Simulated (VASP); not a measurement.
# Si32Cl (a cell with a defect) in VASP: single point with PBE

Aim: the single point of Si32Cl (a cell with a defect) with PBE.

Program: VASP 6.6.1. These are calculated values, not measurements. Logs are shortened: lines on timing, memory, paths and dates and some standing lists are left out, and cuts for length are marked.

### Step 1. The cell of the first run

The cell holds a defect, 33 atoms: a = 9.474 Å, b = 9.474 Å, c = 9.474 Å, α = 109.47°, β = 109.47°, γ = 109.47°.

### Step 2. Single point, PBE

File INCAR:

```
SYSTEM = Si32Cl
PREC = Accurate ; ENCUT = 400
EDIFF = 1E-6 ; ISMEAR = -1
SIGMA = 0.01 ; LREAL = Auto
LASPH = .TRUE. ; NELM = 120
ALGO = Normal ; ISIF = 2
LWAVE = .FALSE. ; LCHARG = .FALSE.
GGA = PE ; NBANDS = 90
NELECT = 136.0 ; GGA_COMPAT = .FALSE.
```

File KPOINTS:

```
Automatic mesh
0
G
  1 1 1
  0 0 0
```

File POSCAR:

```
Si32Cl
1.0
   -5.4697269700      5.4697269700      5.4697269700
    5.4697269700     -5.4697269700      5.4697269700
    5.4697269700      5.4697269700     -5.4697269700
Si Cl
32 1
Direct
    0.0021582430      0.0069961445      0.2513061452
    0.0160199038      0.2620765182      0.0084544439
   -0.0037003675      0.5014836234      0.7376764000
   -0.0114521256      0.7528091480      0.4991030658
    0.2454403131      0.0019626208      0.0009838699
    0.2445149470      0.2492159129      0.7453483551
    0.2418288897      0.4897540617      0.4962670011
    0.2280039766      0.7321583000      0.2016304481
    0.6039689034      0.1065342938      0.8571726753
    0.4955651379      0.2520804069      0.5024482968
    0.5055707561      0.5076781739      0.2541865449
    0.4967709567      0.7496769075      0.0000735869
    0.7479129255      0.0019569533      0.5002563227
    0.7437946213      0.2482900897      0.2429948528
    0.7537421927      0.5170323885      0.0059211365
    0.7440970129      0.7486487027      0.7447776685
   -0.0063401702      0.0003746988      0.4959008950
   -0.0061745312      0.2499728062      0.2449085681
   -0.0216785044      0.4840504863     -0.0285932919
   -0.0043059736      0.7543557517      0.7489484434
    0.2482075444     -0.0001573205      0.2491325449
    0.2592623924      0.2572402622      0.0028898152
    0.2490335455      0.5001555864      0.7489254989
    0.1634015747      0.6698881900      0.4125857675
    0.4899319499     -0.0055496372      0.0024335767
    0.5042792840      0.2791225245      0.7616791520
    0.4925452431      0.4981571320      0.4966749739
    0.4960046479      0.7521252016      0.2479409863
    0.7846740840      0.0113631814      0.7621088809
    0.7427432891      0.2491587802      0.4941157968
    0.7496387886      0.5004098952      0.2472401287
    0.7506700101      0.7615189063      0.0008279207
    0.4255651174     -0.0921544170      0.5628532314
```

Potentials or basis: VASP PAW PBE potentials, release 64 (Si, Cl).

The run is started by

```sh
> cat potpaw_PBE.64/Si/POTCAR potpaw_PBE.64/Cl/POTCAR > POTCAR
> mpirun -np 1 vasp_gam > vasp.out
```

OUTCAR:

```text
SYSTEM = Si32Cl
   PREC = Accurate
   ENCUT = 400
   EDIFF = 1E-6
   ISMEAR = -1
   LREAL = Auto
   LASPH = .TRUE.
   NELM = 120
   ISIF = 2
   GGA = PE
   NELECT = 136.0

 ion  position               nearest neighbor table
   1  0.002  0.007  0.251-  18 2.35  32 2.36  21 2.36  17 2.37
   2  0.016  0.262  0.008-  29 2.31  22 2.34  18 2.35  19 2.36
   3  0.996  0.501  0.738-  19 2.33  20 2.36  23 2.37  30 2.37
   4  0.989  0.753  0.499-  24 2.32  17 2.34  20 2.34  31 2.35
   5  0.245  0.002  0.001-  25 2.34  21 2.35  20 2.37  22 2.37
   6  0.245  0.249  0.745-  26 2.33  23 2.35  17 2.37  22 2.37
   7  0.242  0.490  0.496-  24 2.33  18 2.34  23 2.34  27 2.35
   8  0.228  0.732  0.202-  19 2.31  21 2.35  28 2.36  24 2.47  33 2.80
   9  0.604  0.107  0.857-  25 2.32  33 2.33  26 2.41  29 2.46  14 3.04
  10  0.496  0.252  0.502-  26 2.35  27 2.36  21 2.38  30 2.38
  11  0.506  0.508  0.254-  31 2.36  22 2.36  28 2.37  27 2.37
  12  0.497  0.750  0.000-  25 2.33  28 2.34  23 2.36  32 2.37
  13  0.748  0.002  0.500-  17 2.35  29 2.35  30 2.38  28 2.38
  14  0.744  0.248  0.243-  31 2.36  18 2.36  25 2.37  30 2.38   9 3.04
  15  0.754  0.517  0.006-  26 2.31  32 2.34  31 2.36  19 2.36
  16  0.744  0.749  0.745-  29 2.33  20 2.35  32 2.37  27 2.37
  17  0.994  0.000  0.496-   4 2.34  13 2.35   6 2.37   1 2.37
  18  0.994  0.250  0.245-   7 2.34   1 2.35   2 2.35  14 2.36
  19  0.978  0.484  0.971-   8 2.31   3 2.33  15 2.36   2 2.36
  20  0.996  0.754  0.749-   4 2.34  16 2.35   3 2.36   5 2.37
  21  0.248  1.000  0.249-   5 2.35   8 2.35   1 2.36  10 2.38
  22  0.259  0.257  0.003-   2 2.34  11 2.36   6 2.37   5 2.37
  23  0.249  0.500  0.749-   7 2.34   6 2.35  12 2.36   3 2.37
  24  0.163  0.670  0.413-  33 2.25   4 2.32   7 2.33   8 2.47
  25  0.490  0.994  0.002-   9 2.32  12 2.33   5 2.34  14 2.37
  26  0.504  0.279  0.762-  15 2.31   6 2.33  10 2.35   9 2.41
  27  0.493  0.498  0.497-   7 2.35  10 2.36  16 2.37  11 2.37
  28  0.496  0.752  0.248-  12 2.34   8 2.36  11 2.37  13 2.38
  29  0.785  0.011  0.762-   2 2.31  16 2.33  13 2.35   9 2.46  33 2.89
  30  0.743  0.249  0.494-   3 2.37  10 2.38  13 2.38  14 2.38
  31  0.750  0.500  0.247-   4 2.35  15 2.36  14 2.36  11 2.36
  32  0.751  0.762  0.001-  15 2.34   1 2.36  16 2.37  12 2.37
  33  0.426  0.908  0.563-  24 2.25   9 2.33   8 2.80  29 2.89

  LATTYP: Found a body centered cubic cell.
 ALAT       =    10.9394539400

  Lattice vectors:

 A1 = (  -5.4697269700,   5.4697269700,   5.4697269700)
 A2 = (   5.4697269700,  -5.4697269700,   5.4697269700)
 A3 = (   5.4697269700,   5.4697269700,  -5.4697269700)

Analysis of symmetry for initial positions (statically):
=====================================================================
 Subroutine PRICEL returns:
 Original cell was already a primitive cell.

 Routine SETGRP: Setting up the symmetry group for a
 body centered cubic supercell.

 Subroutine GETGRP returns: Found  1 space group operations
 (whereof  1 operations were pure point group operations)
 out of a pool of 48 trial point group operations.

The static configuration has the point symmetry C_1 .

Analysis of symmetry for dynamics (positions and initial velocities):
=====================================================================
 Subroutine PRICEL returns:
 Original cell was already a primitive cell.

 Routine SETGRP: Setting up the symmetry group for a
 body centered cubic supercell.

 Subroutine GETGRP returns: Found  1 space group operations
 (whereof  1 operations were pure point group operations)
 out of a pool of 48 trial point group operations.

The dynamic configuration has the point symmetry C_1 .

 Subroutine INISYM returns: Found  1 space group operations
 (whereof  1 operations are pure point group operations),
 and found     1 'primitive' translations

----------------------------------------------------------------------------------------

                                     Primitive cell

  volume of cell :     654.5713

  direct lattice vectors                    reciprocal lattice vectors
    -5.469726970  5.469726970  5.469726970     0.000000000  0.091412241  0.091412241
     5.469726970 -5.469726970  5.469726970     0.091412241  0.000000000  0.091412241
     5.469726970  5.469726970 -5.469726970     0.091412241  0.091412241  0.000000000

  length of vectors
     9.473845016  9.473845016  9.473845016     0.129276431  0.129276431  0.129276431

  position of ions in fractional coordinates (direct lattice)
     0.002158243  0.006996145  0.251306145
     0.016019904  0.262076518  0.008454444
     0.996299632  0.501483623  0.737676400
     0.988547874  0.752809148  0.499103066
     0.245440313  0.001962621  0.000983870
     0.244514947  0.249215913  0.745348355
[... 25 lines left out ...]
     0.750670010  0.761518906  0.000827921
     0.425565117  0.907845583  0.562853231

  ion indices of the primitive-cell ions
   primitive index   ion index
                 1           1
                 2           2
                 3           3
                 4           4
                 5           5
                 6           6
[... 25 lines left out ...]
                32          32
                33          33

----------------------------------------------------------------------------------------

 KPOINTS: Automatic mesh

Automatic generation of k-mesh.
 Grid dimensions read from file:
 generate k-points for:    1    1    1

 Generating k-lattice:

  Cartesian coordinates                     Fractional coordinates (reciprocal lattice)
     0.000000000  0.091412241  0.091412241     1.000000000  0.000000000  0.000000000
     0.091412241  0.000000000  0.091412241     0.000000000  1.000000000  0.000000000
     0.091412241  0.091412241  0.000000000     0.000000000  0.000000000  1.000000000

  Length of vectors
     0.129276431  0.129276431  0.129276431

  Shift w.r.t. Gamma in fractional coordinates (k-lattice)
     0.000000000  0.000000000  0.000000000

 Subroutine IBZKPT returns following result:
 ===========================================

 Found      1 irreducible k-points:

 Following reciprocal coordinates:
            Coordinates               Weight
  0.000000  0.000000  0.000000      1.000000
   k-points           NKPTS =      1   k-points in BZ     NKDIM =      1   number of bands    NBANDS=     90
   number of dos      NEDOS =    301   number of ions     NIONS =     33
   total plane-waves  NPLWV = 262144
   dimension x,y,z NGX =    64 NGY =   64 NGZ =   64
   dimension x,y,z NGXF=   128 NGYF=  128 NGZF=  128
   ions per type =              32   1
   NGX,Y,Z   is equivalent  to a cutoff of  11.23, 11.23, 11.23 a.u.
   NGXF,Y,Z  is equivalent  to a cutoff of  22.46, 22.46, 22.46 a.u.
 SYSTEM =  Si32Cl
   PREC   = accura    normal or accurate (medium, high low for compatibility)
   ISTART =      0    job   : 0-new  1-cont  2-samecut
   ICHARG =      2    charge: 1-file 2-atom 10-const
   ISPIN  =      1    spin polarized calculation?
   LNONCOLLINEAR =      F non collinear calculations
   LSORBIT =      F    spin-orbit coupling
   LASPH  =      T    aspherical Exc in radial PAW
   ENCUT  =  400.0 eV  29.40 Ry    5.42 a.u.  15.45 15.45 15.45*2*pi/ulx,y,z
   NELM   =    120;   NELMIN=  2; NELMDL= -5     # of ELM steps
   EDIFF  = 0.1E-05   stopping-criterion for ELM
   LREAL  =      T    real-space projection
   EDIFFG = 0.1E-04   stopping-criterion for IOM
   NSW    =      0    number of steps for IOM
   IBRION =     -1    ionic relax: 0-MD 1-quasi-New 2-CG
   NFREE  =      0    steps in history (QN), initial steepest desc. (CG)
   ISIF   =      2    stress and relaxation
   ISYM   =      2    0-nonsym 1-usesym 2-fastsym
   POTIM  = 0.5000    time-step for ionic-motion
   TEBEG  =    0.0;   TEEND  =   0.0 temperature during run
   PSTRESS=    0.0 pullay stress
   NELECT =     136.0000    total number of electrons
   NUPDOWN=      -1.0000    fix difference up-down
   EMIN   =  10.00;   EMAX   =-10.00  energy-range for DOS
   EFERMI =   0.00;   METHOD = LEGACY
   ISMEAR =    -1;   SIGMA  =   0.01  broadening in eV -4-tet -1-fermi 0-gaus
   EFERMI_NEDOS =   21; number of points for ismear=-14 and -15
   IALGO  =     38    algorithm
   IMIX   =      4    mixing-type and parameters
     AMIX     =   0.40;   BMIX     =  1.00
     AMIX_MAG =   1.60;   BMIX_MAG =  1.00
  volume/ion in A,a.u.               =      19.84       133.86
  Fermi-wavevector in a.u.,A,eV,Ry     =   0.969621  1.832319 12.791728  0.940165
  Thomas-Fermi vector in A             =   2.099689
   LORBIT       =      0    0 simple, 1 ext, 2 COOP (PROOUT), +10 PAW based schemes
   GGA     = PE    functional components
   LHFCALC =     F    Hartree Fock is set to
   AEXX    =    0.0000 exact exchange contribution
   IVDW    =     0    specifies the selected vdW correction
   LEPSILON=     F    determine dielectric tensor
   LRPA    =     F    only Hartree local field effects (RPA)
 non-spin polarized calculation
  energy-cutoff  :      400.00
  volume of cell :      654.57
 maximum number of plane-waves:      5997
 NGX is ok and might be reduce to    64

 number of electron     135.9999999 magnetization

 Free energy of the ion-electron system (eV)
  ---------------------------------------------------
  ext. energy  EPLUGINS =         0.00000000
  ---------------------------------------------------
  free energy    TOTEN  =      -164.12299793 eV

  energy without entropy =     -164.12299793  energy(sigma->0) =     -164.12299793

 E-fermi :   6.1854     XC(G=0):  -9.4929

 val. band max:        5.9377521821   @ k =   0.0000   0.0000   0.0000
 cond. band min:       6.5558602874   @ k =   0.0000   0.0000   0.0000
 fundamental gap:      0.6181081053
 Fermi energy:         6.1854447916

 k-point     1 :       0.0000    0.0000    0.0000
  band No.  band energies     occupation
      1     -11.5539      2.00000
      2      -5.9762      2.00000
      3      -4.7989      2.00000
      4      -4.2492      2.00000
      5      -4.1858      2.00000
      6      -4.1639      2.00000
[... 72 lines left out ...]
     79       8.1332      0.00000
     80       8.2084      0.00000
 [bands above 80 left out]

------------------------ aborting loop because EDIFF is reached ----------------------------------------

  FORCE on cell =-STRESS in cart. coord.  units (eV):
  Direction    XX          YY          ZZ          XY          YZ          ZX
  --------------------------------------------------------------------------------------
  -------------------------------------------------------------------------------------
  Total       18.4990258     18.2780602     18.1107366      1.4130385      2.1731221      1.4723007
  in kB       45.2795920     44.7387400     44.3291863      3.4586581      5.3190954      3.6037128
  external PRESSURE =      44.7825061 kB  Pullay stress =       0.0000000 kB

 VOLUME and BASIS-vectors are now :
 -----------------------------------------------------------------------------
  energy-cutoff  :      400.00
  volume of cell :      654.57
      direct lattice vectors                 reciprocal lattice vectors
    -5.469726970  5.469726970  5.469726970     0.000000000  0.091412241  0.091412241
     5.469726970 -5.469726970  5.469726970     0.091412241  0.000000000  0.091412241
     5.469726970  5.469726970 -5.469726970     0.091412241  0.091412241  0.000000000

 POSITION                                       TOTAL-FORCE (eV/Angst)
 -----------------------------------------------------------------------------------
      1.40104      1.34811     -1.32450        -0.014379     -0.000980     -0.002012
      1.39211     -1.29962      1.47487         0.012318      0.001237      0.014209
      1.32838      6.74140      4.15758        -0.013010     -0.013095      0.001412
      1.44053      4.01938      6.79479         0.017080     -0.029242     -0.014392
     -1.32638      1.33714      1.34785        -0.018603      0.018999      0.014910
      4.10256      4.05114     -1.37628         0.003256      0.004169      0.001369
[... 25 lines left out ...]
      0.06387     -0.05481      8.26673        -0.000437     -0.002311     -0.009937
      5.71660      0.44071      4.21474         0.125817      0.048811     -0.297406
 -----------------------------------------------------------------------------------
    total drift:                               -0.003217      0.010967      0.004039

  FREE ENERGIE OF THE ION-ELECTRON SYSTEM (eV)
  ---------------------------------------------------
  free  energy   TOTEN  =      -164.1229979326 eV

  energy  without entropy=     -164.1229979326  energy(sigma->0) =     -164.12299793
```

Run time: 2.4 min. Hardware: 1 thread of Intel Xeon 8481C, shared host; peak memory 0.53 GiB.

What came out:

* Free energy: -164.1230 eV
* Largest force: 0.327 eV/Å

Forces in eV/Å, atoms in the order of the input:
```
Si  -0.014 -0.001 -0.002
Si   0.012  0.001  0.014
Si  -0.013 -0.013  0.001
Si   0.017 -0.029 -0.014
Si  -0.019  0.019  0.015
Si   0.003  0.004  0.001
Si  -0.026  0.020 -0.011
Si  -0.003 -0.002  0.054
Si   0.048  0.059  0.156
Si   0.006  0.003  0.004
Si   0.002 -0.014 -0.003
Si   0.014 -0.011  0.015
Si  -0.002  0.005  0.010
Si  -0.009 -0.007  0.005
Si  -0.002  0.019  0.017
Si   0.006  0.002  0.005
Si   0.000 -0.004  0.003
Si  -0.001  0.005 -0.003
Si   0.007  0.016  0.038
Si   0.003 -0.007 -0.005
Si  -0.003  0.002  0.019
Si  -0.008  0.005 -0.012
Si  -0.006  0.001 -0.001
Si  -0.108 -0.104 -0.127
Si  -0.043 -0.036  0.027
Si   0.051 -0.019  0.052
Si  -0.007  0.004 -0.002
Si  -0.004  0.003  0.017
Si  -0.019  0.043  0.050
Si  -0.011 -0.009 -0.009
Si   0.002 -0.001 -0.008
Si   0.000 -0.002 -0.010
Cl   0.126  0.049 -0.297
```

Levels at points of the mesh, in eV from the Fermi level:
```tsv
k point	band 66	band 67	band 68	band 69	band 70	band 71
(0.00, 0.00, 0.00)	-0.46	-0.42	-0.25	0.37	0.43	0.50
```

Caveat: the k points lie up to 0.81 Å⁻¹ apart, too coarse for converged energies, forces and pressures; the cell carries a net charge on a neutralising background, which shifts energy and pressure; the cell is charged against a uniform background, so pressure and absolute levels hang on convention.
